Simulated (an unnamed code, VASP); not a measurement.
# H: VASP beside the unnamed code

Contents of INCAR:

```
ALGO     = Normal         # electronic algorithm
EDIFF    = 1E-7           # SCF threshold, eV
ENCUT    = 520            # plane-wave cutoff, eV
GGA      = PE             # functional
ISIF     = 2              # what is computed and relaxed
ISMEAR   = 0              # smearing method
ISPIN    = 2              # spin polarisation
LASPH    = T              # aspherical terms in the spheres
LCHARG   = F              # write CHGCAR
LORBIT   = 11             # projections on sites
LREAL    = F              # projectors in reciprocal space
LWAVE    = F              # write WAVECAR
MAGMOM   = 1.05 1.05      # initial moments
NBANDS   = 12             # bands
NELM     = 150            # most SCF steps
PREC     = Accurate       # precision mode
SIGMA    = 0.05           # smearing width, eV
```

File KPOINTS:

```
k-points
0
Gamma
  6 6 6
```

Contents of POSCAR:

```
H
1.0
    5.4326000000      0.0000000000      0.0000000000
   -2.7163000000      4.7047696086      0.0000000000
    0.0000000000      0.0000000000      4.0666000000
H
2
Direct
    0.3333333333      0.6666666667      0.2500000000
    0.6666666667      0.3333333333      0.7500000000
```

Input for the unnamed code:

```yaml
crystal:
  lattice:
    - [5.4326, 0.0, 0.0]
    - [-2.7163, 4.7047696086, 0.0]
    - [0.0, 0.0, 4.0666]
  atoms:
    - { symbol: H, position: [0.3333333333, 0.6666666667, 0.25], spin: 1.05 }
    - { symbol: H, position: [0.6666666667, 0.3333333333, 0.75], spin: 1.05 }
basis:
  ecutwfc: 520.0
kpoints:
  mp_grid: { grid: [6, 6, 6] }
hamiltonian:
  xc: pbe
scf:
  occupations: { method: gaussian, width: 0.05 }
output:
  forces: true
  stress: true
  eigenvalues: true
  populations: true
magnetization:
  spin_polarized: true
```

Alike in both runs: task single point; functional PBE; k mesh 6 × 6 × 6; occupations gaussian, width 0.05 eV; collinear spin.

|  | VASP | unnamed code |
| --- | --- | --- |
| version | VASP 6.6.1 | unnamed code |
| potentials or method | VASP PAW PBE potentials, release 64 (H) | scalar-relativistic, plane waves, PAW |
| plane-wave cutoff (eV) | 520 | 520 |
| valence electrons in the cell | 2 | 2 |

The unnamed code gave:

| Quantity | Value |
| --- | --- |
| gap on the k mesh at the Fermi level (eV) | 6.71 |
| least direct gap on the mesh (eV) | 7.24 |
| pressure (GPa) | 0.1 |
| net moment per atom (μB) | 1.00 |
| size of the moment on the site where the two differ most (μB) | 0.95 |

Problem. Which values does VASP return?

Solution. gap on the k mesh at the Fermi level (eV): 6.71; least direct gap on the mesh (eV): 7.24; pressure (GPa): 0.0; net moment per atom (μB): 1.00; size of the moment on the site where the two differ most (μB): 0.38.

Site moments also hang on the region over which each program counts them. The unnamed code's warnings: nearly empty spin channel levels not settled, published levels not confirmed.

How long it took:

- unnamed code: 16 s of wall time on 1 thread of an Arm Neoverse V1, started by `dft run input.yaml --threads 1 --pin off --max-ram 2048MiB --backend cpu --events-out ev --progress --plain --runs-dir out`.

Each time is that of a single run on a host shared with other jobs, which can slow it. A run may also have computed things that aren't shown. The unnamed code was a development build.
